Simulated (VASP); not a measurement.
Wanted: the native input for a VASP 6.6.1 run.

```
Task                   : relaxation of cell and atoms
Functional             : PBE
Potentials or basis    : VASP PAW PBE potentials, release 64 (Ba_sv, Ti_sv, O)
Cutoff                 : 600 eV
k mesh                 : 8 × 8 × 8
Occupations            : gaussian, width 0.02 eV
Spin                   : no spin polarisation
Dipole correction      : no
Further INCAR settings : ALGO = Normal; EDIFF = 1e-07; IBRION = 2; EDIFFG = -0.01; NSW = 100; ISIF = 3
```

The structure of BaTiO3 lies in POSCAR:

```
BaTiO3
1.0
    4.0072999000      0.0000000000      0.0000000000
    0.0000000000      4.0072999000      0.0000000000
    0.0000000000      0.0000000000      4.0072999000
Ba Ti O
1 1 3
Direct
    0.5000000000      0.5000000000      0.5000000000
    0.0000000000      0.0000000000      0.0000000000
    0.5000000000      0.0000000000      0.0000000000
    0.0000000000      0.5000000000      0.0000000000
    0.0000000000      0.0000000000      0.5000000000
```

These files were run (other wordings do the same):

INCAR

```
SYSTEM = BaTiO3
PREC = Accurate ; ENCUT = 600
EDIFF = 1E-7 ; ISMEAR = 0
SIGMA = 0.02 ; LREAL = .FALSE.
LASPH = .TRUE. ; NELM = 120
ALGO = Normal ; ISIF = 3
LWAVE = .FALSE. ; LCHARG = .FALSE.
GGA = PE ; IBRION = 2
NSW = 100 ; EDIFFG = -0.01
GGA_COMPAT = .FALSE. ; NELMIN = 4
```

KPOINTS

```
Automatic mesh
0
G
  8 8 8
  0 0 0
```

Potentials or basis: VASP PAW PBE potentials, release 64 (Ba_sv, Ti_sv, O).

The run is started by

```bash
$ cat potpaw_PBE.64/Ba_sv/POTCAR potpaw_PBE.64/Ti_sv/POTCAR potpaw_PBE.64/O/POTCAR > POTCAR
$ mpirun -np 1 vasp_std > vasp.out
```

It gave:

```yaml
Relaxed_volume: 13.11 Å³/atom
Relaxed_cell: a = 4.032 Å, b = 4.032 Å, c = 4.032 Å, α = 90.00°, β = 90.00°, γ = 90.00°
Space_group_after_relaxing_to_0.1_Å: Pm-3m (No. 221)
Energy_gained_by_relaxing: 2.3 meV/atom
Ionic_steps: 3
Pressure_after_relaxing: 0.0 GPa
Band_gap_on_the_k_mesh: 1.70 eV (least direct gap 1.87 eV)
```

Caveat: spin-orbit coupling is left out, which moves the levels of the heavy elements.

Wall time 2.5 min on 1 thread of Intel(R) Xeon(R) Processor (Emerald Rapids) (shared host), peak memory 0.24 GiB.
